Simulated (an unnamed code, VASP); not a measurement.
Two plane-wave programs on Si2W

```
Si W
1.0
    -1.60600    1.60600    3.94000
     1.60600   -1.60600    3.94000
     1.60600    1.60600   -3.94000
Si W
2 1
Direct
  0.33300 0.33300 0.00000
  0.66700 0.66700 0.00000
  0.00000 0.00000 0.00000
```

Alike in both runs: task relaxation of cell and atoms; functional PBE; k mesh 18 × 18 × 18; occupations gaussian, width 0.1 eV; no spin polarisation.

```csv
,VASP,unnamed code
version,VASP 6.6.1,unnamed code
potentials or method,"VASP PAW PBE potentials, release 64 (Si, W_sv)","scalar-relativistic, plane waves, PAW"
plane-wave cutoff (eV),600,420
valence electrons in the cell,22,22
```

VASP gave:

| Property | Result |
| --- | --- |
| gap on the k mesh at the Fermi level, each at its own relaxed structure (eV) | none |
| relaxed volume (Å³/atom) | 13.68 |
| relaxed length of the cell vector where the two differ most in proportion (Å) | 4.549 |

Q: What did the unnamed code give for the same quantities?

A: gap on the k mesh at the Fermi level, each at its own relaxed structure (eV): none; relaxed volume (Å³/atom): 13.67; relaxed length of the cell vector where the two differ most in proportion (Å): 4.548.

A gap of «none» marks a metal or a gap that the smearing closes.

Neither program's run includes spin-orbit coupling.

Cost of the runs:

- unnamed code: 35 s of wall time on 1 thread of an AMD EPYC 9R45 (Zen 5), started by `dft run input.yaml --threads 1 --pin off --max-ram 3072MiB --backend cpu --events-out ev --progress --plain --runs-dir out`.

Each time is that of a single run on a host shared with other jobs, which can slow it. The unnamed code's time covers its whole relaxation, of 6 steps. The unnamed code was a development build.
